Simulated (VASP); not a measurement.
# Cr in VASP: notebook

The runs below take Cr through single point, with PBE.

All numbers are computed with VASP 6.6.1; they aren't measurements. Logs are shortened: lines on timing, memory, paths and dates and some standing lists are left out, and cuts for length are marked.

## Step 1: The cell of the first run

Symmetry: Im-3m, No. 229, cubic system. Conventional cell: a = 2.940 Å, b = 2.940 Å, c = 2.940 Å, α = 90.00°, β = 90.00°, γ = 90.00°. Within 3.4 Å of Cr (site symmetry m-3m) lie 14 Cr at 2.55 to 2.94 Å.

## Step 2: Single point, PBE (volume scaled by 1.10)

The input, INCAR:

```
PREC = Accurate
ENCUT = 520
EDIFF = 1E-6
ISMEAR = 0
SIGMA = 0.1
LREAL = False
LASPH = True
NELM = 80
ALGO = Normal
ISIF = 2
LWAVE = False
LCHARG = False
GGA = PE
NBANDS = 12
```

The input, KPOINTS:

```
regular mesh
0
Gamma
  20 20 20
```

The input, POSCAR:

```
Cr
1.0
   -1.4698791490      1.4698791490      1.4698791490
    1.4698791490     -1.4698791490      1.4698791490
    1.4698791490      1.4698791490     -1.4698791490
Cr
1
Direct
    0.0000000000      0.0000000000      0.0000000000
```

Potentials or basis: VASP PAW PBE potentials, release 64 (Cr_pv).

Command:

```bash
> cat potpaw_PBE.64/Cr_pv/POTCAR > POTCAR
> mpirun -np 1 vasp_std > vasp.out
```

OUTCAR:

```text
PREC = Accurate
   ENCUT = 520
   EDIFF = 1E-6
   ISMEAR = 0
   LREAL = False
   LASPH = True
   NELM = 80
   ISIF = 2
   GGA = PE

 ion  position               nearest neighbor table
   1  0.000  0.000  0.000-

  LATTYP: Found a body centered cubic cell.
 ALAT       =     2.9397582980

  Lattice vectors:

 A1 = (  -1.4698791490,   1.4698791490,   1.4698791490)
 A2 = (   1.4698791490,  -1.4698791490,   1.4698791490)
 A3 = (   1.4698791490,   1.4698791490,  -1.4698791490)

Analysis of symmetry for initial positions (statically):
=====================================================================
 Subroutine PRICEL returns:
 Original cell was already a primitive cell.

 Routine SETGRP: Setting up the symmetry group for a
 body centered cubic supercell.

 Subroutine GETGRP returns: Found 48 space group operations
 (whereof 48 operations were pure point group operations)
 out of a pool of 48 trial point group operations.

The static configuration has the point symmetry O_h .

Analysis of symmetry for dynamics (positions and initial velocities):
=====================================================================
 Subroutine PRICEL returns:
 Original cell was already a primitive cell.

 Routine SETGRP: Setting up the symmetry group for a
 body centered cubic supercell.

 Subroutine GETGRP returns: Found 48 space group operations
 (whereof 48 operations were pure point group operations)
 out of a pool of 48 trial point group operations.

The dynamic configuration has the point symmetry O_h .

 Subroutine INISYM returns: Found 48 space group operations
 (whereof 48 operations are pure point group operations),
 and found     1 'primitive' translations

----------------------------------------------------------------------------------------

                                     Primitive cell

  volume of cell :      12.7030

  direct lattice vectors                    reciprocal lattice vectors
    -1.469879149  1.469879149  1.469879149     0.000000000  0.340164020  0.340164020
     1.469879149 -1.469879149  1.469879149     0.340164020  0.000000000  0.340164020
     1.469879149  1.469879149 -1.469879149     0.340164020  0.340164020  0.000000000

  length of vectors
     2.545905367  2.545905367  2.545905367     0.481064570  0.481064570  0.481064570

  position of ions in fractional coordinates (direct lattice)
     0.000000000  0.000000000  0.000000000

  ion indices of the primitive-cell ions
   primitive index   ion index
                 1           1

----------------------------------------------------------------------------------------

 KPOINTS: regular mesh

Automatic generation of k-mesh.
 Grid dimensions read from file:
 generate k-points for:   20   20   20

 Generating k-lattice:

  Cartesian coordinates                     Fractional coordinates (reciprocal lattice)
     0.000000000  0.017008201  0.017008201     0.050000000  0.000000000  0.000000000
     0.017008201  0.000000000  0.017008201     0.000000000  0.050000000  0.000000000
     0.017008201  0.017008201  0.000000000     0.000000000  0.000000000  0.050000000

  Length of vectors
     0.024053229  0.024053229  0.024053229

  Shift w.r.t. Gamma in fractional coordinates (k-lattice)
     0.000000000  0.000000000  0.000000000

 Subroutine IBZKPT returns following result:
 ===========================================

 Found    256 irreducible k-points:

 Following reciprocal coordinates:
            Coordinates               Weight
  0.000000  0.000000  0.000000      1.000000
  0.050000  0.000000  0.000000     12.000000
  0.100000  0.000000  0.000000     12.000000
  0.150000  0.000000  0.000000     12.000000
  0.200000  0.000000  0.000000     12.000000
  0.250000  0.000000  0.000000     12.000000
[... 16 lines left out ...]
  0.200000  0.100000 -0.000000     48.000000
  0.250000  0.100000  0.000000     48.000000
 [... further k-points ...]
   k-points           NKPTS =    256   k-points in BZ     NKDIM =    256   number of bands    NBANDS=     12
   number of dos      NEDOS =    301   number of ions     NIONS =      1
   total plane-waves  NPLWV =   8000
   dimension x,y,z NGX =    20 NGY =   20 NGZ =   20
   dimension x,y,z NGXF=    40 NGYF=   40 NGZF=   40
   ions per type =               1
   NGX,Y,Z   is equivalent  to a cutoff of  13.06, 13.06, 13.06 a.u.
   NGXF,Y,Z  is equivalent  to a cutoff of  26.12, 26.12, 26.12 a.u.
 SYSTEM =  unknown system
   PREC   = accura    normal or accurate (medium, high low for compatibility)
   ISTART =      0    job   : 0-new  1-cont  2-samecut
   ICHARG =      2    charge: 1-file 2-atom 10-const
   ISPIN  =      1    spin polarized calculation?
   LNONCOLLINEAR =      F non collinear calculations
   LSORBIT =      F    spin-orbit coupling
   LASPH  =      T    aspherical Exc in radial PAW
   ENCUT  =  520.0 eV  38.22 Ry    6.18 a.u.   4.73  4.73  4.73*2*pi/ulx,y,z
   NELM   =     80;   NELMIN=  2; NELMDL= -5     # of ELM steps
   EDIFF  = 0.1E-05   stopping-criterion for ELM
   LREAL  =      F    real-space projection
   EDIFFG = 0.1E-04   stopping-criterion for IOM
   NSW    =      0    number of steps for IOM
   IBRION =     -1    ionic relax: 0-MD 1-quasi-New 2-CG
   NFREE  =      0    steps in history (QN), initial steepest desc. (CG)
   ISIF   =      2    stress and relaxation
   ISYM   =      2    0-nonsym 1-usesym 2-fastsym
   POTIM  = 0.5000    time-step for ionic-motion
   TEBEG  =    0.0;   TEEND  =   0.0 temperature during run
   PSTRESS=    0.0 pullay stress
   NELECT =      12.0000    total number of electrons
   NUPDOWN=      -1.0000    fix difference up-down
   EMIN   =  10.00;   EMAX   =-10.00  energy-range for DOS
   EFERMI =   0.00;   METHOD = LEGACY
   ISMEAR =     0;   SIGMA  =   0.10  broadening in eV -4-tet -1-fermi 0-gaus
   EFERMI_NEDOS =   21; number of points for ismear=-14 and -15
   IALGO  =     38    algorithm
   IMIX   =      4    mixing-type and parameters
     AMIX     =   0.40;   BMIX     =  1.00
     AMIX_MAG =   1.60;   BMIX_MAG =  1.00
  volume/ion in A,a.u.               =      12.70        85.72
  Fermi-wavevector in a.u.,A,eV,Ry     =   1.606326  3.035516 35.106873  2.580282
  Thomas-Fermi vector in A             =   2.702531
   LORBIT       =      0    0 simple, 1 ext, 2 COOP (PROOUT), +10 PAW based schemes
   GGA     = PE    functional components
   LHFCALC =     F    Hartree Fock is set to
   AEXX    =    0.0000 exact exchange contribution
   IVDW    =     0    specifies the selected vdW correction
   LEPSILON=     F    determine dielectric tensor
   LRPA    =     F    only Hartree local field effects (RPA)
 non-spin polarized calculation
 Gauss-broadening in eV      SIGMA  =   0.10
  energy-cutoff  :      520.00
  volume of cell :       12.70
 maximum number of plane-waves:       370
   NGX =  9   NGY =  9   NGZ =  9

 number of electron      12.0000013 magnetization

 Free energy of the ion-electron system (eV)
  ---------------------------------------------------
  ext. energy  EPLUGINS =         0.00000000
  ---------------------------------------------------
  free energy    TOTEN  =        -9.43751588 eV

  energy without entropy =       -9.43362450  energy(sigma->0) =       -9.43557019

 E-fermi :   9.6783     XC(G=0): -13.1312

 val. band max:        9.6773147944   @ k =  -0.2000   0.3000   0.1000
 cond. band min:       9.6790469674   @ k =  -0.2000   0.2500   0.1000
 fundamental gap:      0.0017321730
 Fermi energy:         9.6782676289

 k-point     1 :       0.0000    0.0000    0.0000
  band No.  band energies     occupation
      1     -33.1762      2.00000
      2     -33.1762      2.00000
      3     -33.1762      2.00000
      4       2.1712      2.00000
      5       8.8692      2.00000
      6       8.8692      2.00000
      7       8.8692      2.00000
      8      10.6842      0.00000
      9      10.6842      0.00000
     10      16.7269      0.00000
     11      31.2270      0.00000
     12      31.2270      0.00000

 k-point     2 :       0.0500    0.0000    0.0000
  band No.  band energies     occupation
      1     -33.1934      2.00000
      2     -33.1816      2.00000
      3     -33.1763      2.00000
      4       2.2725      2.00000
      5       8.8323      2.00000
      6       8.8637      2.00000
      7       8.9345      2.00000
      8      10.6429      0.00000
      9      10.6868      0.00000
     10      16.7268      0.00000
     11      30.9205      0.00000
     12      31.1852      0.00000

 k-point     3 :       0.1000    0.0000    0.0000
  band No.  band energies     occupation
      1     -33.2429      2.00000
      2     -33.1972      2.00000
      3     -33.1765      2.00000
      4       2.5705      2.00000
      5       8.7264      2.00000
      6       8.8385      2.00000
      7       9.1269      2.00000
      8      10.5403      0.00000
      9      10.6955      0.00000
     10      16.7268      0.00000
     11      30.0634      0.00000
     12      30.9862      0.00000

 k-point     4 :       0.1500    0.0000    0.0000
  band No.  band energies     occupation
      1     -33.3195      2.00000
      2     -33.2214      2.00000
      3     -33.1768      2.00000
      4       3.0462      2.00000
      5       8.5653      2.00000
      6       8.7742      2.00000
      7       9.4358      1.99939
      8      10.4319      0.00000
      9      10.7123      0.00000
     10      16.7266      0.00000
     11      28.7665      0.00000
     12      30.4984      0.00000

 k-point     5 :       0.2000    0.0000    0.0000
  band No.  band energies     occupation
      1     -33.4150      2.00000
      2     -33.2518      2.00000
      3     -33.1773      2.00000
      4       3.6619      2.00000
      5       8.3683      2.00000
      6       8.6685      2.00000
      7       9.8429      0.01993
      8      10.3761      0.00000
      9      10.7396      0.00000
     10      16.7264      0.00000
     11      27.1476      0.00000
     12      29.7222      0.00000
[... 228 lines left out ...]
      1     -33.3612      2.00000
      2     -33.2206      2.00000
      3     -33.1925      2.00000
      4       3.3226      2.00000
      5       8.5453      2.00000
      6       8.6227      2.00000
      7       9.6625      1.17668
      8      10.3399      0.00000
      9      10.7651      0.00000
     10      16.7265      0.00000
     11      28.4681      0.00000
     12      29.5427      0.00000

 k-point    22 :       0.1500    0.1000    0.0000
  band No.  band energies     occupation
      1     -33.4470      2.00000
      2     -33.2497      2.00000
      3     -33.1973      2.00000
      4       3.9238      2.00000
      5       8.3682      2.00000
      6       8.4826      2.00000
      7      10.0931      0.00000
      8      10.2731      0.00000
      9      10.8231      0.00000
     10      16.7263      0.00000
     11      27.1344      0.00000
     12      28.5389      0.00000

 k-point    23 :       0.2000    0.1000   -0.0000
  band No.  band energies     occupation
      1     -33.5395      2.00000
      2     -33.2866      2.00000
      3     -33.1996      2.00000
      4       4.5994      2.00000
      5       8.1583      2.00000
      6       8.3703      2.00000
      7      10.2766      0.00000
      8      10.6001      0.00000
      9      10.8907      0.00000
     10      16.7260      0.00000
     11      25.4378      0.00000
     12      27.6502      0.00000

 k-point    24 :       0.2500    0.1000    0.0000
  band No.  band energies     occupation
      1     -33.6303      2.00000
      2     -33.3250      2.00000
      3     -33.2011      2.00000
      4       5.2347      2.00000
      5       7.9568      2.00000
      6       8.3713      2.00000
      7      10.3523      0.00000
      8      10.9147      0.00000
      9      11.1972      0.00000
     10      16.7254      0.00000
     11      23.6030      0.00000
     12      26.8661      0.00000

 [... further k-points ...]

------------------------ aborting loop because EDIFF is reached ----------------------------------------

  FORCE on cell =-STRESS in cart. coord.  units (eV):
  Direction    XX          YY          ZZ          XY          YZ          ZX
  --------------------------------------------------------------------------------------
  -------------------------------------------------------------------------------------
  Total       -1.6183871     -1.6183871     -1.6183871      0.0000000     -0.0000000      0.0000000
  in kB     -204.1211958   -204.1211958   -204.1211958      0.0000000     -0.0000000      0.0000000
  external PRESSURE =    -204.1211958 kB  Pullay stress =       0.0000000 kB

 VOLUME and BASIS-vectors are now :
 -----------------------------------------------------------------------------
  energy-cutoff  :      520.00
  volume of cell :       12.70
      direct lattice vectors                 reciprocal lattice vectors
    -1.469879149  1.469879149  1.469879149     0.000000000  0.340164020  0.340164020
     1.469879149 -1.469879149  1.469879149     0.340164020  0.000000000  0.340164020
     1.469879149  1.469879149 -1.469879149     0.340164020  0.340164020  0.000000000

 POSITION                                       TOTAL-FORCE (eV/Angst)
 -----------------------------------------------------------------------------------
      0.00000      0.00000      0.00000        -0.000000     -0.000000     -0.000000
 -----------------------------------------------------------------------------------
    total drift:                                0.000000     -0.000000      0.000000

  FREE ENERGIE OF THE ION-ELECTRON SYSTEM (eV)
  ---------------------------------------------------
  free  energy   TOTEN  =        -9.4375158788 eV

  energy  without entropy=       -9.4336244990  energy(sigma->0) =       -9.43557019
```

It took 47 s on 1 thread of Intel Xeon 8259CL, shared host; peak memory 0.15 GiB.

What came out:

| Item | Value |
| --- | --- |
| Free energy | -9.4375 eV |
| Pressure | -20.4 GPa |
| Band gap on the k mesh | zero (band 6 reaches 11.80 eV, above the bottom of band 7 at 8.87 eV) |

Levels at points of the mesh, in eV from the Fermi level:
```tsv
k point	band 3	band 4	band 5	band 6	band 7	band 8	band 9	band 10
(0.00, 0.00, 0.00)	-42.85	-7.51	-0.81	-0.81	-0.81	1.01	1.01	7.05
(0.50, 0.00, 0.00)	-42.86	-3.98	-2.16	0.91	0.99	1.29	2.46	7.04
(0.50, 0.50, 0.50)	-43.32	-3.77	-3.77	2.12	2.12	2.12	7.04	9.78
```

Caveat: the run has no spin polarisation.

## Step 3: Single point, PBE (uniaxial strain along a: +2.0 %)

The input, INCAR:

```
SYSTEM = Cr
PREC = Accurate
ENCUT = 520
EDIFF = 1E-6
ISMEAR = 0
SIGMA = 0.1
LREAL = .False.
LASPH = .True.
NELM = 100
ALGO = Fast
ISIF = 2
LWAVE = .False.
LCHARG = .False.
GGA = PE
NBANDS = 19
```

The input, KPOINTS:

```
Automatic mesh
0
Gamma
  18 18 18
  0 0 0
```

The input, POSCAR:

```
Cr
1.0
    2.9047866166      0.0000000000      0.0000000000
    0.0000000000      2.8335908662      0.0000000000
    0.0000000000      0.0000000000      2.8335908662
Cr
2
Direct
    0.0000000000      0.0000000000      0.0000000000
    0.5000000000      0.5000000000      0.5000000000
```

Potentials or basis: VASP PAW PBE potentials, release 64 (Cr_pv).

Command:

```bash
> cat potpaw_PBE.64/Cr_pv/POTCAR > POTCAR
> mpirun -np 1 vasp_std > vasp.out
```

It took 71 s on 1 thread of Intel Xeon 6975P-C (Granite Rapids), shared host; peak memory 0.3 GiB.

It converged, with:

```
Free energy            : -19.0221 eV
Pressure               : -2.8 GPa
Band gap on the k mesh : zero (band 12 reaches 12.08 eV, above the bottom of band 13 at 10.41 eV)
```

Stress tensor (GPa, compression positive):
```
-8.37  0.00  0.00
 0.00 -0.01  0.00
 0.00  0.00 -0.01
```

Levels at points of the mesh, in eV from the Fermi level:
| k point | band 9 | band 10 | band 11 | band 12 | band 13 | band 14 | band 15 | band 16 |
| --- | --- | --- | --- | --- | --- | --- | --- | --- |
| (0.00, 0.00, 0.00) | -4.23 | -0.98 | -0.98 | -0.78 | 1.01 | 1.21 | 2.37 | 2.41 |
| (0.50, 0.00, 0.00) | -1.84 | -1.84 | -0.34 | -0.34 | -0.34 | -0.34 | 0.71 | 0.71 |
| (0.00, 0.50, 0.00) | -1.77 | -1.77 | -0.54 | -0.54 | -0.37 | -0.37 | 0.63 | 0.63 |
| (0.50, 0.50, 0.00) | -2.35 | -2.35 | 1.01 | 1.01 | 1.01 | 1.01 | 1.45 | 1.45 |
| (0.00, 0.50, 0.50) | -2.59 | -2.59 | 1.23 | 1.23 | 1.25 | 1.25 | 1.52 | 1.52 |
| (0.50, 0.50, 0.50) | -2.28 | -2.28 | -2.28 | -2.28 | 1.45 | 1.45 | 1.57 | 1.57 |

Caveat: the cell differs from its parent crystal (uniaxial strain along a: +2.0 %); the run has no spin polarisation.
